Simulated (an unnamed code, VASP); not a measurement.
BaTiO3: VASP beside the unnamed code

```
Ba Ti O
1.0
     3.99980   -0.02000   -0.02000
    -0.02000    3.99980   -0.02000
    -0.02009   -0.02009    4.01800
Ba Ti O
1 1 3
Cartesian
  0.0000 0.0000 0.0000
  1.9799 1.9799 1.9890
  1.9899 1.9899 -0.0200
  1.9899 -0.0200 1.9990
  -0.0200 1.9899 1.9990
```

Change from the starting cell: equal xy, yz and zx shear strains of -1 %.

Alike in both runs: task single point; functional PBEsol; k mesh 7 × 7 × 7; occupations fermi-dirac, width 0.03 eV; no spin polarisation.

|  | VASP | unnamed code |
| --- | --- | --- |
| version | VASP 6.6.1 | unnamed code |
| potentials or method | VASP PAW PBE potentials, release 64 (Ba_sv, Ti_sv, O), cutoff 520 eV | all-electron LAPW, scalar-relativistic |

```tsv
	VASP	unnamed code	unnamed code less VASP
gap on the k mesh at the Fermi level (eV)	1.71	1.77	+0.060
pressure (GPa)	-2.8	-4.6	-1.79
traceless stress, the component that is largest in VASP (GPa)	1.24	1.20	-0.038
```

VASP's potentials were made for PBE, not for PBEsol. The unnamed code ran all-electron here, and VASP with PAW potentials.

Neither program's run includes spin-orbit coupling.

Time and hardware:

- unnamed code: 86 s of wall time on 2 threads of an Intel Xeon Platinum 8488C (Sapphire Rapids), started by `dft run input.yaml --threads 2 --pin off --max-ram 8192MiB --backend cpu --events-out ev --progress --plain --runs-dir out`.

Each time is that of a single run on a shared host, so it is rough. A run may also have computed things that aren't shown. The unnamed code was a development build. These times show the scale of the cost.
